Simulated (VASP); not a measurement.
# TiRuC4N4 (P-43m) in VASP: single point with PBE

Aim: the single point of TiRuC4N4 with PBE.

Everything below comes from runs of VASP 6.6.1. Logs are shortened: lines on timing, memory, paths and dates and some standing lists are left out, and cuts for length are marked.

### Step 1. The cell of the first run

Symmetry: P-43m, No. 215, cubic system. Conventional cell: a = 5.835 Å, b = 5.835 Å, c = 5.835 Å, α = 90.00°, β = 90.00°, γ = 90.00°. Ti (site symmetry -43m) has 4 N at 1.93 Å within 2.6 Å. Ru (site symmetry -43m) has 4 C at 1.92 Å within 2.6 Å. Within 1.6 Å of C (site symmetry 3m) lie 1 N at 1.20 Å. N (site symmetry 3m) has 1 C at 1.20 Å within 1.6 Å.

### Step 2. Single point, PBE, collinear spin, ferromagnetic start

The input, INCAR:

```
SYSTEM = TiRuC4N4
PREC = Accurate
ENCUT = 520
EDIFF = 1E-6
ISMEAR = 0
SIGMA = 0.1
LREAL = .FALSE.
LASPH = .TRUE.
NELM = 150
ALGO = Normal
ISIF = 2
LWAVE = .FALSE.
LCHARG = .FALSE.
ISPIN = 2
MAGMOM = 0 -0.55 0 0 0 0 0 0 0 0
LORBIT = 11
LMAXMIX = 4
GGA = PE
NBANDS = 46
```

The input, KPOINTS:

```
Automatic mesh
0
G
  6 6 6
  0 0 0
```

The input, POSCAR:

```
TiRuC4N4
1.0
    5.8349256485      0.0000000000      0.0000000000
    0.0000000000      5.8349256485      0.0000000000
    0.0000000000      0.0000000000      5.8349256485
Ti Ru C N
1 1 4 4
Direct
    0.5000000000      0.5000000000      0.5000000000
    0.0000000000      0.0000000000      0.0000000000
    0.1904343631      0.1904343631      0.1904343631
    0.1904343631      0.8095656369      0.8095656369
    0.8095656369      0.1904343631      0.8095656369
    0.8095656369      0.8095656369      0.1904343631
    0.3092948740      0.3092948740      0.3092948740
    0.3092948740      0.6907051260      0.6907051260
    0.6907051260      0.3092948740      0.6907051260
    0.6907051260      0.6907051260      0.3092948740
```

Potentials or basis: VASP PAW PBE potentials, release 64 (Ti_sv, Ru_pv, C, N).

Launch:

```
$ cat potpaw_PBE.64/Ti_sv/POTCAR potpaw_PBE.64/Ru_pv/POTCAR potpaw_PBE.64/C/POTCAR potpaw_PBE.64/N/POTCAR > POTCAR
$ mpirun -np 1 vasp_std > vasp.out
```

OUTCAR:

```text
SYSTEM = TiRuC4N4
   PREC = Accurate
   ENCUT = 520
   EDIFF = 1E-6
   ISMEAR = 0
   LREAL = .FALSE.
   LASPH = .TRUE.
   NELM = 150
   ISIF = 2
   ISPIN = 2
   LORBIT = 11
   GGA = PE

 ion  position               nearest neighbor table
   1  0.500  0.500  0.500-   7 1.93   8 1.93   9 1.93  10 1.93
   2  0.000  0.000  0.000-   3 1.92   4 1.92   5 1.92   6 1.92
   3  0.190  0.190  0.190-   7 1.20   2 1.92
   4  0.190  0.810  0.810-   8 1.20   2 1.92
   5  0.810  0.190  0.810-   9 1.20   2 1.92
   6  0.810  0.810  0.190-  10 1.20   2 1.92
   7  0.309  0.309  0.309-   3 1.20   1 1.93
   8  0.309  0.691  0.691-   4 1.20   1 1.93
   9  0.691  0.309  0.691-   5 1.20   1 1.93
  10  0.691  0.691  0.309-   6 1.20   1 1.93

  LATTYP: Found a simple cubic cell.
 ALAT       =     5.8349256485

  Lattice vectors:

 A1 = (   5.8349256485,   0.0000000000,   0.0000000000)
 A2 = (   0.0000000000,   5.8349256485,   0.0000000000)
 A3 = (   0.0000000000,   0.0000000000,   5.8349256485)

Analysis of symmetry for initial positions (statically):
=====================================================================
 Subroutine PRICEL returns:
 Original cell was already a primitive cell.

 Routine SETGRP: Setting up the symmetry group for a
 simple cubic supercell.

 Subroutine GETGRP returns: Found 24 space group operations
 (whereof 24 operations were pure point group operations)
 out of a pool of 48 trial point group operations.

The static configuration has the point symmetry T_d .

Analysis of symmetry for dynamics (positions and initial velocities):
=====================================================================
 Subroutine PRICEL returns:
 Original cell was already a primitive cell.

 Routine SETGRP: Setting up the symmetry group for a
 simple cubic supercell.

 Subroutine GETGRP returns: Found 24 space group operations
 (whereof 24 operations were pure point group operations)
 out of a pool of 48 trial point group operations.

The dynamic configuration has the point symmetry T_d .

Analysis of structural, dynamic, and magnetic symmetry:
=====================================================================
 Subroutine PRICEL returns:
 Original cell was already a primitive cell.

 Routine SETGRP: Setting up the symmetry group for a
 simple cubic supercell.

 Subroutine GETGRP returns: Found 24 space group operations
 (whereof 24 operations were pure point group operations)
 out of a pool of 48 trial point group operations.

The overall configuration has the point symmetry T_d .

 Subroutine INISYM returns: Found 24 space group operations
 (whereof 24 operations are pure point group operations),
 and found     1 'primitive' translations

----------------------------------------------------------------------------------------

                                     Primitive cell

  volume of cell :     198.6580

  direct lattice vectors                    reciprocal lattice vectors
     5.834925648  0.000000000  0.000000000     0.171381790  0.000000000  0.000000000
     0.000000000  5.834925648  0.000000000     0.000000000  0.171381790  0.000000000
     0.000000000  0.000000000  5.834925648     0.000000000  0.000000000  0.171381790

  length of vectors
     5.834925648  5.834925648  5.834925648     0.171381790  0.171381790  0.171381790

  position of ions in fractional coordinates (direct lattice)
     0.500000000  0.500000000  0.500000000
     0.000000000  0.000000000  0.000000000
     0.190434363  0.190434363  0.190434363
     0.190434363  0.809565637  0.809565637
     0.809565637  0.190434363  0.809565637
     0.809565637  0.809565637  0.190434363
     0.309294874  0.309294874  0.309294874
     0.309294874  0.690705126  0.690705126
     0.690705126  0.309294874  0.690705126
     0.690705126  0.690705126  0.309294874

  ion indices of the primitive-cell ions
   primitive index   ion index
                 1           1
                 2           2
                 3           3
                 4           4
                 5           5
                 6           6
                 7           7
                 8           8
                 9           9
                10          10

----------------------------------------------------------------------------------------

 KPOINTS: Automatic mesh

Automatic generation of k-mesh.
 Grid dimensions read from file:
 generate k-points for:    6    6    6

 Generating k-lattice:

  Cartesian coordinates                     Fractional coordinates (reciprocal lattice)
     0.028563632  0.000000000  0.000000000     0.166666667  0.000000000  0.000000000
     0.000000000  0.028563632  0.000000000     0.000000000  0.166666667  0.000000000
     0.000000000  0.000000000  0.028563632     0.000000000  0.000000000  0.166666667

  Length of vectors
     0.028563632  0.028563632  0.028563632

  Shift w.r.t. Gamma in fractional coordinates (k-lattice)
     0.000000000  0.000000000  0.000000000

 Subroutine IBZKPT returns following result:
 ===========================================

 Found     20 irreducible k-points:

 Following reciprocal coordinates:
            Coordinates               Weight
  0.000000  0.000000  0.000000      1.000000
  0.166667  0.000000  0.000000      6.000000
  0.333333  0.000000  0.000000      6.000000
  0.500000  0.000000  0.000000      3.000000
  0.166667  0.166667  0.000000     12.000000
  0.333333  0.166667  0.000000     24.000000
[... 12 lines left out ...]
  0.500000  0.500000  0.333333      6.000000
  0.500000  0.500000  0.500000      1.000000
   k-points           NKPTS =     20   k-points in BZ     NKDIM =     20   number of bands    NBANDS=     46
   number of dos      NEDOS =    301   number of ions     NIONS =     10
   total plane-waves  NPLWV = 110592
   dimension x,y,z NGX =    48 NGY =   48 NGZ =   48
   dimension x,y,z NGXF=    96 NGYF=   96 NGZF=   96
   ions per type =               1   1   4   4
   NGX,Y,Z   is equivalent  to a cutoff of  13.68, 13.68, 13.68 a.u.
   NGXF,Y,Z  is equivalent  to a cutoff of  27.35, 27.35, 27.35 a.u.
 SYSTEM =  TiRuC4N4
   PREC   = accura    normal or accurate (medium, high low for compatibility)
   ISTART =      0    job   : 0-new  1-cont  2-samecut
   ICHARG =      2    charge: 1-file 2-atom 10-const
   ISPIN  =      2    spin polarized calculation?
   LNONCOLLINEAR =      F non collinear calculations
   LSORBIT =      F    spin-orbit coupling
   LASPH  =      T    aspherical Exc in radial PAW
   ENCUT  =  520.0 eV  38.22 Ry    6.18 a.u.  10.85 10.85 10.85*2*pi/ulx,y,z
   NELM   =    150;   NELMIN=  2; NELMDL= -5     # of ELM steps
   EDIFF  = 0.1E-05   stopping-criterion for ELM
   LREAL  =      F    real-space projection
   EDIFFG = 0.1E-04   stopping-criterion for IOM
   NSW    =      0    number of steps for IOM
   IBRION =     -1    ionic relax: 0-MD 1-quasi-New 2-CG
   NFREE  =      0    steps in history (QN), initial steepest desc. (CG)
   ISIF   =      2    stress and relaxation
   ISYM   =      2    0-nonsym 1-usesym 2-fastsym
   POTIM  = 0.5000    time-step for ionic-motion
   TEBEG  =    0.0;   TEEND  =   0.0 temperature during run
   PSTRESS=    0.0 pullay stress
   NELECT =      62.0000    total number of electrons
   NUPDOWN=      -1.0000    fix difference up-down
   EMIN   =  10.00;   EMAX   =-10.00  energy-range for DOS
   EFERMI =   0.00;   METHOD = LEGACY
   ISMEAR =     0;   SIGMA  =   0.10  broadening in eV -4-tet -1-fermi 0-gaus
   EFERMI_NEDOS =   21; number of points for ismear=-14 and -15
   IALGO  =     38    algorithm
   IMIX   =      4    mixing-type and parameters
     AMIX     =   0.40;   BMIX     =  1.00
     AMIX_MAG =   1.60;   BMIX_MAG =  1.00
  volume/ion in A,a.u.               =      19.87       134.06
  Fermi-wavevector in a.u.,A,eV,Ry     =   1.110461  2.098467 16.777673  1.233124
  Thomas-Fermi vector in A             =   2.247013
   LORBIT       =     11    0 simple, 1 ext, 2 COOP (PROOUT), +10 PAW based schemes
   GGA     = PE    functional components
   LHFCALC =     F    Hartree Fock is set to
   AEXX    =    0.0000 exact exchange contribution
   IVDW    =     0    specifies the selected vdW correction
   LEPSILON=     F    determine dielectric tensor
   LRPA    =     F    only Hartree local field effects (RPA)
 spin polarized calculation
 Gauss-broadening in eV      SIGMA  =   0.10
  energy-cutoff  :      520.00
  volume of cell :      198.66
 maximum number of plane-waves:      5400
 NGX is ok and might be reduce to    48

 number of electron      62.0000014 magnetization      -1.9841709

 Free energy of the ion-electron system (eV)
  ---------------------------------------------------
  ext. energy  EPLUGINS =         0.00000000
  ---------------------------------------------------
  free energy    TOTEN  =       -85.36470537 eV

  energy without entropy =      -85.34818843  energy(sigma->0) =      -85.35644690

 E-fermi :   0.3675     XC(G=0):  -7.5371

 val. band max:        0.3412148721   @ k =   0.1667   0.1667   0.0000
 cond. band min:       0.3809732094   @ k =   0.1667   0.1667   0.1667
 fundamental gap:      0.0397583373
 Fermi energy:         0.3674939392

 spin component 1

 k-point     1 :       0.0000    0.0000    0.0000
  band No.  band energies     occupation
      1     -57.4216      1.00000
      2     -42.4467      1.00000
      3     -42.4467      1.00000
      4     -42.4467      1.00000
      5     -33.6998      1.00000
      6     -33.6998      1.00000
[... 35 lines left out ...]
     42       5.9242      0.00000
     43       5.9242      0.00000
[... 832 lines left out ...]
      2     -42.4467      1.00000
      3     -42.4467      1.00000
      4     -42.4467      1.00000
      5     -33.6998      1.00000
      6     -33.6998      1.00000
[... 35 lines left out ...]
     42       5.9103      0.00000
     43       5.9104      0.00000
 Fermi energy:         0.3674939392

 spin component 2

 k-point     1 :       0.0000    0.0000    0.0000
  band No.  band energies     occupation
      1     -57.5038      1.00000
      2     -43.0269      1.00000
      3     -43.0269      1.00000
      4     -43.0269      1.00000
      5     -33.7832      1.00000
      6     -33.7832      1.00000
[... 35 lines left out ...]
     42       5.6488      0.00000
     43       5.6488      0.00000
[... 832 lines left out ...]
      2     -43.0270      1.00000
      3     -43.0269      1.00000
      4     -43.0269      1.00000
      5     -33.7833      1.00000
      6     -33.7833      1.00000
[... 35 lines left out ...]
     42       5.6236      0.00000
     43       5.6236      0.00000
 [bands above 43 left out]

------------------------ aborting loop because EDIFF is reached ----------------------------------------

  FORCE on cell =-STRESS in cart. coord.  units (eV):
  Direction    XX          YY          ZZ          XY          YZ          ZX
  --------------------------------------------------------------------------------------
  -------------------------------------------------------------------------------------
  Total        0.2145248      0.2145248      0.2145248      0.0000000      0.0000000      0.0000000
  in kB        1.7301430      1.7301430      1.7301430      0.0000000      0.0000000      0.0000000
  external PRESSURE =       1.7301430 kB  Pullay stress =       0.0000000 kB

 VOLUME and BASIS-vectors are now :
 -----------------------------------------------------------------------------
  energy-cutoff  :      520.00
  volume of cell :      198.66
      direct lattice vectors                 reciprocal lattice vectors
     5.834925648  0.000000000  0.000000000     0.171381790  0.000000000  0.000000000
     0.000000000  5.834925648  0.000000000     0.000000000  0.171381790  0.000000000
     0.000000000  0.000000000  5.834925648     0.000000000  0.000000000  0.171381790

 POSITION                                       TOTAL-FORCE (eV/Angst)
 -----------------------------------------------------------------------------------
      2.91746      2.91746      2.91746         0.000000      0.000000     -0.000000
      0.00000      0.00000      0.00000         0.000000      0.000000      0.000000
      1.11117      1.11117      1.11117        -0.150300     -0.150300     -0.150300
      1.11117      4.72376      4.72376        -0.150300      0.150300      0.150300
      4.72376      1.11117      4.72376         0.150300     -0.150300      0.150300
      4.72376      4.72376      1.11117         0.150300      0.150300     -0.150300
      1.80471      1.80471      1.80471         0.128381      0.128381      0.128381
      1.80471      4.03021      4.03021         0.128381     -0.128381     -0.128381
      4.03021      1.80471      4.03021        -0.128381      0.128381     -0.128381
      4.03021      4.03021      1.80471        -0.128381     -0.128381      0.128381
 -----------------------------------------------------------------------------------
    total drift:                               -0.000000     -0.000000      0.000000

  FREE ENERGIE OF THE ION-ELECTRON SYSTEM (eV)
  ---------------------------------------------------
  free  energy   TOTEN  =       -85.3647053732 eV

  energy  without entropy=      -85.3481884344  energy(sigma->0) =      -85.35644690

 total charge

# of ion       s       p       d       tot
------------------------------------------
    1        2.227   6.231   1.874  10.331
    2        0.432   6.444   6.004  12.881
    3        0.947   1.580   0.000   2.526
    4        0.947   1.580   0.000   2.526
    5        0.947   1.580   0.000   2.526
    6        0.947   1.580   0.000   2.526
    7        1.293   2.619   0.000   3.912
    8        1.293   2.619   0.000   3.912
    9        1.293   2.619   0.000   3.912
   10        1.293   2.619   0.000   3.912
--------------------------------------------------
tot         11.617  29.469   7.878  48.964

 magnetization (x)

# of ion       s       p       d       tot
------------------------------------------
    1       -0.001  -0.006  -0.080  -0.086
    2       -0.003  -0.114  -0.661  -0.778
    3       -0.010  -0.019   0.000  -0.029
    4       -0.010  -0.019   0.000  -0.029
    5       -0.010  -0.019   0.000  -0.029
    6       -0.010  -0.019   0.000  -0.029
    7       -0.004  -0.069   0.000  -0.073
    8       -0.004  -0.069   0.000  -0.073
    9       -0.004  -0.069   0.000  -0.073
   10       -0.004  -0.069   0.000  -0.073
--------------------------------------------------
tot         -0.061  -0.473  -0.741  -1.275
```

Run time: 12 min. Hardware: 1 thread of Intel Xeon 8481C, shared host; peak memory 0.59 GiB.

What came out:

```
Free energy                                           : -85.3647 eV
Pressure                                              : 0.2 GPa
Largest force                                         : 0.260 eV/Å
Band gap on the k mesh                                : zero (filled and empty bands overlap)
Net moment                                            : -1.98 μB per cell
Site moments                                          : Ti -0.09; Ru -0.78; C -0.03; N -0.07 μB
Valence electrons inside the program's atomic spheres : Ti 10.33; Ru 12.88; C 2.53; N 3.91
```

Forces on the atoms (eV/Å):
```
Ti   0.000  0.000  0.000
Ru   0.000  0.000  0.000
C   -0.150 -0.150 -0.150
C   -0.150  0.150  0.150
C    0.150 -0.150  0.150
C    0.150  0.150 -0.150
N    0.128  0.128  0.128
N    0.128 -0.128 -0.128
N   -0.128  0.128 -0.128
N   -0.128 -0.128  0.128
```

The gap in the log of VASP goes by the Fermi energy; the results here count the filled bands.